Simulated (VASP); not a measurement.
# PbO2 (I-42m) in VASP: further runs

Runs on PbO2. Level: PBE. Tasks: single point, relaxation of cell and atoms.

Everything below comes from runs of VASP 6.6.1. Logs are shortened: lines on timing, memory, paths and dates and some standing lists are left out, and cuts for length are marked.

## 1. The cell of the first run

Symmetry: I-42m, No. 121, tetragonal system. Conventional cell: a = 6.478 Å, b = 6.478 Å, c = 9.161 Å, α = 90.00°, β = 90.00°, γ = 90.00°. Within 4.0 Å of Pb (site symmetry -42m) lie 12 O at 3.02 to 3.47 Å and 8 Pb at 3.97 Å. Within 3.0 Å of Pb (site symmetry -4) lie 6 O at 2.29 to 2.31 Å. O (site symmetry m) has 3 Pb at 2.31 to 3.02 Å within 3.1 Å. O (site symmetry 222) has 2 Pb at 2.29 Å within 3.0 Å.

## 2. Single point, PBE

INCAR

```
ALGO     = Normal         # electronic algorithm
EDIFF    = 1E-6           # SCF threshold, eV
ENCUT    = 520            # plane-wave cutoff, eV
GGA      = PE             # functional
ISIF     = 2              # what is computed and relaxed
ISMEAR   = 0              # smearing method
LASPH    = True           # aspherical terms in the spheres
LCHARG   = False          # write CHGCAR
LREAL    = False          # projectors in reciprocal space
LWAVE    = False          # write WAVECAR
NBANDS   = 49             # bands
NELM     = 60             # most SCF steps
PREC     = Accurate       # precision mode
SIGMA    = 0.1            # smearing width, eV
```

KPOINTS

```
k-points
0
Gamma
  4 4 4
```

POSCAR

```
PbO2
1.0
   -3.2389800400      3.2389800400      4.5806095000
    3.2389800400     -3.2389800400      4.5806095000
    3.2389800400      3.2389800400     -4.5806095000
Pb O
3 6
Direct
    0.0000000000      0.0000000000      0.0000000000
    0.2500000000      0.7500000000      0.5000000000
    0.7500000000      0.2500000000      0.5000000000
    0.5352443100      0.9647556900      0.0000000000
    0.4647556900      0.4647556900      0.4295113800
    0.5000000000      0.0000000000      0.5000000000
    0.9647556900      0.5352443100      0.0000000000
    0.0352443100      0.0352443100      0.5704886200
    0.0000000000      0.5000000000      0.5000000000
```

Potentials or basis: VASP PAW PBE potentials, release 64 (Pb_d, O).

Launch:

```bash
$ cat potpaw_PBE.64/Pb_d/POTCAR potpaw_PBE.64/O/POTCAR > POTCAR
$ mpirun -np 1 vasp_std > vasp.out
```

OUTCAR:

```text
EDIFF = 1E-6
   ENCUT = 520
   GGA = PE
   ISIF = 2
   ISMEAR = 0
   LASPH = True
   LREAL = False
   NELM = 60
   PREC = Accurate

 ion  position               nearest neighbor table
   1  0.000  0.000  0.000-   5 3.02   4 3.02   7 3.02   8 3.02   3 3.97   2 3.97   2 3.97   3 3.97
                             2 3.97   3 3.97   3 3.97   2 3.97
   2  0.250  0.750  0.500-   6 2.29   9 2.29   8 2.31   5 2.31   4 2.31   7 2.31   1 3.97   1 3.97
                             1 3.97   1 3.97
   3  0.750  0.250  0.500-   6 2.29   9 2.29   8 2.31   5 2.31   7 2.31   4 2.31   1 3.97   1 3.97
                             1 3.97   1 3.97
   4  0.535  0.965  0.000-   3 2.31   2 2.31   1 3.02
   5  0.465  0.465  0.430-   2 2.31   3 2.31   1 3.02
   6  0.500  0.000  0.500-   2 2.29   3 2.29
   7  0.965  0.535  0.000-   2 2.31   3 2.31   1 3.02
   8  0.035  0.035  0.570-   2 2.31   3 2.31   1 3.02
   9  0.000  0.500  0.500-   2 2.29   3 2.29

  LATTYP: Found a face centered cubic cell.
 ALAT       =     9.1612190008

  Lattice vectors:

 A1 = (   3.2389800400,  -3.2389800400,  -4.5806095000)
 A2 = (   3.2389800400,   3.2389800400,  -4.5806095000)
 A3 = (   6.4779600800,   0.0000000000,   0.0000000000)

Analysis of symmetry for initial positions (statically):
=====================================================================
 Subroutine PRICEL returns:
 Original cell was already a primitive cell.

 Routine SETGRP: Setting up the symmetry group for a
 face centered cubic supercell.

 Subroutine GETGRP returns: Found  8 space group operations
 (whereof  8 operations were pure point group operations)
 out of a pool of 48 trial point group operations.

The static configuration has the point symmetry D_2d.

Analysis of symmetry for dynamics (positions and initial velocities):
=====================================================================
 Subroutine PRICEL returns:
 Original cell was already a primitive cell.

 Routine SETGRP: Setting up the symmetry group for a
 face centered cubic supercell.

 Subroutine GETGRP returns: Found  8 space group operations
 (whereof  8 operations were pure point group operations)
 out of a pool of 48 trial point group operations.

The dynamic configuration has the point symmetry D_2d.

 Subroutine INISYM returns: Found  8 space group operations
 (whereof  8 operations are pure point group operations),
 and found     1 'primitive' translations

----------------------------------------------------------------------------------------

                                     Primitive cell

  volume of cell :     192.2205

  direct lattice vectors                    reciprocal lattice vectors
    -3.238980040  3.238980040  4.580609500     0.000000000  0.154369584  0.109155779
     3.238980040 -3.238980040  4.580609500     0.154369584  0.000000000  0.109155779
     3.238980040  3.238980040 -4.580609500     0.154369584  0.154369584  0.000000000

  length of vectors
     6.477960079  6.477960079  6.477960079     0.189063356  0.189063356  0.218311559

  position of ions in fractional coordinates (direct lattice)
     0.000000000  0.000000000  0.000000000
     0.250000000  0.750000000  0.500000000
     0.750000000  0.250000000  0.500000000
     0.535244310  0.964755690  0.000000000
     0.464755690  0.464755690  0.429511380
     0.500000000  0.000000000  0.500000000
     0.964755690  0.535244310  0.000000000
     0.035244310  0.035244310  0.570488620
     0.000000000  0.500000000  0.500000000

  ion indices of the primitive-cell ions
   primitive index   ion index
                 1           1
                 2           2
                 3           3
                 4           4
                 5           5
                 6           6
                 7           7
                 8           8
                 9           9

----------------------------------------------------------------------------------------

 KPOINTS: k-points

Automatic generation of k-mesh.
 Grid dimensions read from file:
 generate k-points for:    4    4    4

[... 52 lines left out ...]
 Fermi energy:         0.4013621106

 k-point     1 :       0.0000    0.0000    0.0000
  band No.  band energies     occupation
      1     -16.3453      2.00000
      2     -16.2717      2.00000
      3     -15.9751      2.00000
      4     -15.7590      2.00000
      5     -15.7413      2.00000
      6     -15.7413      2.00000
[... 41 lines left out ...]
     48       6.6293      0.00000
     49       8.3854      0.00000

 k-point     2 :       0.2500    0.0000    0.0000
  band No.  band energies     occupation
      1     -16.2610      2.00000
      2     -16.1916      2.00000
      3     -15.8856      2.00000
      4     -15.7838      2.00000
      5     -15.7636      2.00000
      6     -15.7435      2.00000
[... 41 lines left out ...]
     48       7.7735      0.00000
     49       8.6956      0.00000

 k-point     3 :       0.5000    0.0000    0.0000
  band No.  band energies     occupation
      1     -16.0368      2.00000
      2     -16.0064      2.00000
      3     -15.9811      2.00000
      4     -15.9528      2.00000
      5     -15.7840      2.00000
      6     -15.7244      2.00000
[... 41 lines left out ...]
     48       8.8301      0.00000
     49       8.8570      0.00000

 k-point     4 :       0.2500    0.2500    0.0000
  band No.  band energies     occupation
      1     -16.2204      2.00000
      2     -16.0171      2.00000
      3     -16.0061      2.00000
      4     -15.8617      2.00000
      5     -15.7476      2.00000
      6     -15.7081      2.00000
[... 405 lines left out ...]
     48       7.8283      0.00000
     49       9.6154      0.00000

 k-point    12 :       0.2500    0.2500    0.2500
  band No.  band energies     occupation
      1     -16.2146      2.00000
      2     -16.2146      2.00000
      3     -15.9117      2.00000
      4     -15.9117      2.00000
      5     -15.7220      2.00000
      6     -15.7145      2.00000
[... 41 lines left out ...]
     48       9.1315      0.00000
     49       9.1316      0.00000

 k-point    13 :       0.5000    0.5000    0.2500
  band No.  band energies     occupation
      1     -16.3020      2.00000
      2     -16.2095      2.00000
      3     -15.8573      2.00000
      4     -15.8438      2.00000
      5     -15.7161      2.00000
      6     -15.7008      2.00000
[... 41 lines left out ...]
     48       8.9223      0.00000
     49       8.9992      0.00000

------------------------ aborting loop because EDIFF is reached ----------------------------------------

  FORCE on cell =-STRESS in cart. coord.  units (eV):
  Direction    XX          YY          ZZ          XY          YZ          ZX
  --------------------------------------------------------------------------------------
  -------------------------------------------------------------------------------------
  Total      -12.9884695    -12.9884695    -12.5930400      0.0000000      0.0000000      0.0000000
  in kB     -108.2601827   -108.2601827   -104.9642386      0.0000000      0.0000000      0.0000000
  external PRESSURE =    -107.1615346 kB  Pullay stress =       0.0000000 kB

 VOLUME and BASIS-vectors are now :
 -----------------------------------------------------------------------------
  energy-cutoff  :      520.00
  volume of cell :      192.22
      direct lattice vectors                 reciprocal lattice vectors
    -3.238980040  3.238980040  4.580609500     0.000000000  0.154369584  0.109155779
     3.238980040 -3.238980040  4.580609500     0.154369584  0.000000000  0.109155779
     3.238980040  3.238980040 -4.580609500     0.154369584  0.154369584  0.000000000

 POSITION                                       TOTAL-FORCE (eV/Angst)
 -----------------------------------------------------------------------------------
      0.00000      0.00000      0.00000        -0.000000      0.000000     -0.000000
      3.23898     -0.00000      2.29030        -0.000000      0.000000     -0.000000
     -0.00000      3.23898      2.29030        -0.000000      0.000000     -0.000000
      1.39118     -1.39118      6.87091        -0.055079      0.055079      0.345269
      1.39118      1.39118      2.29030        -0.055079     -0.055079     -0.345269
      0.00000      3.23898      0.00000        -0.000000      0.000000     -0.000000
     -1.39118      1.39118      6.87091         0.055079     -0.055079      0.345269
      1.84780      1.84780     -2.29030         0.055079      0.055079     -0.345269
      3.23898      0.00000      0.00000        -0.000000      0.000000     -0.000000
 -----------------------------------------------------------------------------------
    total drift:                               -0.000001     -0.000001     -0.000002

  FREE ENERGIE OF THE ION-ELECTRON SYSTEM (eV)
  ---------------------------------------------------
  free  energy   TOTEN  =       -42.0540425129 eV

  energy  without entropy=      -41.9890894992  energy(sigma->0) =      -42.02156601
```

It took 2 min on 1 thread of Intel Xeon Platinum 8488C (Sapphire Rapids), shared host; peak memory 0.36 GiB.

Results:

```
Free energy            : -42.0540 eV
Pressure               : -10.7 GPa
Largest force          : 0.354 eV/Å
Band gap on the k mesh : zero (bands 39 and 40 overlap by 0.21 eV)
```

Forces in eV/Å, atoms in the order of the input:
```
Pb   0.000  0.000  0.000
Pb   0.000  0.000  0.000
Pb   0.000  0.000  0.000
O   -0.055  0.055  0.345
O   -0.055 -0.055 -0.345
O    0.000  0.000  0.000
O    0.055 -0.055  0.345
O    0.055  0.055 -0.345
O    0.000  0.000  0.000
```

Caveat: the cell stands under tension; semilocal functionals underestimate gaps, and a narrow one can read as zero; spin-orbit coupling is left out, which moves the levels of the heavy elements.

## 3. Single point, PBE

This run uses another cell than the first one, of 16.42 Å³/atom.

INCAR

```
SYSTEM = PbO2
  ALGO = Normal
  EDIFF = 1E-6
  ENCUT = 520
  GGA = PE
  ISIF = 2
  ISMEAR = 0
  LASPH = .True.
  LCHARG = .False.
  LREAL = .False.
  LWAVE = .False.
  NBANDS = 49
  NELM = 60
  PREC = Accurate
  SIGMA = 0.1
```

KPOINTS

```
k-points
0
Gamma
  4 4 4
  0 0 0
```

POSCAR

```
PbO2
1.0
   -2.9579921957      2.9579921957      4.2231055932
    2.9579921957     -2.9579921957      4.2231055932
    2.9579921957      2.9579921957     -4.2231055932
Pb O
3 6
Direct
    0.0000000000      0.0000000000      0.0000000000
    0.2500000000      0.7500000000      0.5000000000
    0.7500000000      0.2500000000      0.5000000000
    0.6361884376      0.9663162539      0.0000000000
    0.3638115624      0.3638115624      0.3301278162
    0.5000000000      0.0000000000      0.5000000000
    0.9663162539      0.6361884376      0.0000000000
    0.0336837461      0.0336837461      0.6698721838
    0.0000000000      0.5000000000      0.5000000000
```

Potentials or basis: VASP PAW PBE potentials, release 64 (Pb_d, O).

Launch:

```bash
$ cat potpaw_PBE.64/Pb_d/POTCAR potpaw_PBE.64/O/POTCAR > POTCAR
$ mpirun -np 1 vasp_std > vasp.out
```

Run time: 88 s. Hardware: 1 thread of Intel Xeon Platinum 8488C (Sapphire Rapids), shared host; peak memory 0.34 GiB.

The run converged. Its results:

| Quantity | Value |
| --- | --- |
| Free energy | -45.4572 eV |
| Pressure | 0.3 GPa |
| Largest force | 0.005 eV/Å |
| Band gap on the k mesh | zero (filled and empty bands touch) |

Forces in eV/Å, atoms in the order of the input:
```
Pb   0.000  0.000  0.000
Pb   0.000  0.000  0.000
Pb   0.000  0.000  0.000
O   -0.002  0.002 -0.004
O   -0.002 -0.002  0.004
O    0.000  0.000  0.000
O    0.002 -0.002 -0.004
O    0.002  0.002  0.004
O    0.000  0.000  0.000
```

Stress tensor (GPa, compression positive):
```
0.15 0.00 0.00
0.00 0.15 0.00
0.00 0.00 0.48
```

Levels at points of the mesh, in eV from the Fermi level:
```
           k point  band 35  band 36  band 37  band 38  band 39  band 40  band 41  band 42  band 43  band 44
(0.00, 0.00, 0.00)    -1.13    -0.67    -0.67    -0.36     0.04     0.04     1.97     4.80     6.39     6.39
(0.50, 0.00, 0.00)    -0.98    -0.49    -0.47    -0.28    -0.22     1.11     2.10     2.35     5.22     6.21
(0.50, 0.50, 0.00)    -0.71    -0.67    -0.57    -0.49    -0.24     1.27     1.57     3.78     4.91     5.81
(0.50, 0.50, 0.50)    -1.05    -0.65    -0.65    -0.31    -0.31     1.51     2.84     3.21     5.43     5.43
```

Caveat: semilocal functionals underestimate gaps, and a narrow one can read as zero; spin-orbit coupling is left out, which moves the levels of the heavy elements.

## 4. Relaxation of cell and atoms, PBE

INCAR

```
ALGO     = Normal         # electronic algorithm
EDIFF    = 1E-6           # SCF threshold, eV
EDIFFG   = -0.04          # ionic threshold
ENCUT    = 600            # plane-wave cutoff, eV
GGA      = PE             # functional
IBRION   = 2              # ionic algorithm
ISIF     = 3              # what is computed and relaxed
ISMEAR   = 0              # smearing method
LASPH    = True           # aspherical terms in the spheres
LCHARG   = False          # write CHGCAR
LREAL    = False          # projectors in reciprocal space
LWAVE    = False          # write WAVECAR
NELM     = 100            # most SCF steps
NSW      = 90             # ionic steps
PREC     = Accurate       # precision mode
SIGMA    = 0.1            # smearing width, eV
```

KPOINTS

```
k-points
0
Gamma
  4 4 4
```

POSCAR

```
PbO2
1.0
   -3.2389800400      3.2389800400      4.5806095000
    3.2389800400     -3.2389800400      4.5806095000
    3.2389800400      3.2389800400     -4.5806095000
Pb O
3 6
Direct
    0.0000000000      0.0000000000      0.0000000000
    0.2500000000      0.7500000000      0.5000000000
    0.7500000000      0.2500000000      0.5000000000
    0.5352443100      0.9647556900      0.0000000000
    0.4647556900      0.4647556900      0.4295113800
    0.5000000000      0.0000000000      0.5000000000
    0.9647556900      0.5352443100      0.0000000000
    0.0352443100      0.0352443100      0.5704886200
    0.0000000000      0.5000000000      0.5000000000
```

Launch:

```bash
$ cat potpaw_PBE.64/Pb_d/POTCAR potpaw_PBE.64/O/POTCAR > POTCAR
$ mpirun -np 1 vasp_std > vasp.out
```

Run time: 50 min. Hardware: 1 thread of Intel Xeon Platinum 8488C (Sapphire Rapids), shared host; peak memory 0.49 GiB.

The run converged. Its results:

```
Free energy                           : -45.5380 eV
Relaxed volume                        : 16.41 Å³/atom
Relaxed cell                          : a = 5.947 Å, b = 5.947 Å, c = 5.947 Å, α = 120.44°, β = 120.44°, γ = 89.24°
Space group after relaxing (to 0.1 Å) : I-42m (No. 121)
Energy gained by relaxing             : 386.3 meV/atom
Ionic steps                           : 27
Pressure after relaxing               : 0.0 GPa
Largest force after relaxing          : 0.019 eV/Å
Band gap on the k mesh                : zero (filled and empty bands touch)
```

Forces on the atoms (eV/Å):
```
Pb   0.000  0.000  0.000
Pb   0.000  0.000  0.000
Pb   0.000  0.000  0.000
O    0.010 -0.010  0.012
O    0.010  0.010 -0.012
O    0.000  0.000  0.000
O   -0.010  0.010  0.012
O   -0.010 -0.010 -0.012
O    0.000  0.000  0.000
```

Stress tensor (GPa, compression positive):
```
 0.10  0.00  0.00
 0.00  0.10  0.00
 0.00  0.00 -0.07
```

Step by step:
```csv
step,energy change (eV),largest force (eV/Å),pressure (GPa),volume (Å³)
1,0.0000,0.3539,-10.76,192.22
2,-1.4971,0.4280,0.49,155.03
3,-1.4979,0.4248,0.13,155.69
4,-1.5354,0.4546,0.14,155.54
5,-1.6565,0.5668,0.12,155.09
6,-1.9706,0.8618,-0.67,154.13
7,-2.7999,0.9532,-3.49,152.06
8,0.1762,5.4531,9.52,147.29
9,-2.9500,0.7714,-3.53,151.57
10,-3.0178,0.2618,-2.97,150.39
11,-3.0445,0.3917,-3.37,150.89
12,-3.0614,0.3368,-3.21,150.59
13,-3.0932,0.2145,-2.64,149.67
14,-3.0527,0.6172,-1.05,147.85
15,-3.0972,0.2268,-2.35,149.28
16,-3.1188,0.2157,-2.19,149.02
17,-3.1797,0.1821,-1.70,148.22
18,-3.2831,0.1201,-0.58,146.61
19,-3.3970,0.0652,2.13,143.35
20,-3.4015,0.0833,3.02,142.41
21,-3.4403,0.0948,2.10,143.91
22,-3.4707,0.1280,0.58,146.78
23,-3.4708,0.1300,0.53,146.93
24,-3.4737,0.1106,0.25,147.31
25,-3.4753,0.0814,-0.19,147.92
26,-3.4765,0.0405,-0.07,147.81
27,-3.4768,0.0187,0.05,147.73
```

Final structure:
```yaml
crystal:
  lattice:
    - [-2.95377, 2.95377, 4.23295]
    - [2.95377, -2.95377, 4.23295]
    - [2.95377, 2.95377, -4.23295]
  atoms:
    - { symbol: Pb, position: [0.00000, 0.00000, 0.00000] }
    - { symbol: Pb, position: [0.25000, 0.75000, 0.50000] }
    - { symbol: Pb, position: [0.75000, 0.25000, 0.50000] }
    - { symbol: O, position: [0.63632, 0.96505, 0.00000] }
    - { symbol: O, position: [0.36368, 0.36368, 0.32873] }
    - { symbol: O, position: [0.50000, 0.00000, 0.50000] }
    - { symbol: O, position: [0.96505, 0.63632, 0.00000] }
    - { symbol: O, position: [0.03495, 0.03495, 0.67127] }
    - { symbol: O, position: [0.00000, 0.50000, 0.50000] }
```

Levels at points of the mesh, in eV from the Fermi level:
```
           k point  band 37  band 38  band 39  band 40  band 41  band 42
(0.00, 0.00, 0.00)    -0.67    -0.36     0.04     0.04     1.95     4.79
(0.50, 0.00, 0.00)    -0.47    -0.28    -0.22     1.10     2.10     2.33
(0.50, 0.50, 0.00)    -0.56    -0.49    -0.24     1.27     1.57     3.75
(0.50, 0.50, 0.50)    -0.64    -0.30    -0.30     1.49     2.85     3.17
```

Caveat: the volume moved by over 15 % at a fixed basis, so the end points are rough; semilocal functionals underestimate gaps, and a narrow one can read as zero; spin-orbit coupling is left out, which moves the levels of the heavy elements.

## 5. Summary

```csv
task,cell,cutoff (eV),gap on the mesh (eV),pressure (GPa),largest force (eV/Å)
single point,"a = 6.478 Å, angles 120.0, 120.0, 90.0°, 9 atoms, atomic positions A",520,none,-10.7,0.35
single point,"a = 5.944 Å, angles 120.3, 120.3, 89.5°, 9 atoms, atomic positions B",520,none,0.3,0.01
relaxation of cell and atoms,"relaxed from a = 6.478 Å, angles 120.0, 120.0, 90.0°, 9 atoms, atomic positions A",600,none,0.0,0.02
```

Alike in all rows: level PBE; potentials or basis VASP PAW PBE potentials, release 64 (Pb_d, O); no spin polarisation; k mesh 4 × 4 × 4; smearing gaussian 0.1 eV.

Caveats: semilocal functionals underestimate gaps, and a narrow one can read as zero; spin-orbit coupling is left out, which moves the levels of the heavy elements; the cell stands under tension (at least some runs); the volume moved by over 15 % at a fixed basis, so the end points are rough (at least some runs).

Total energies depend on the potentials used, so only differences within one code and one set of settings carry meaning.
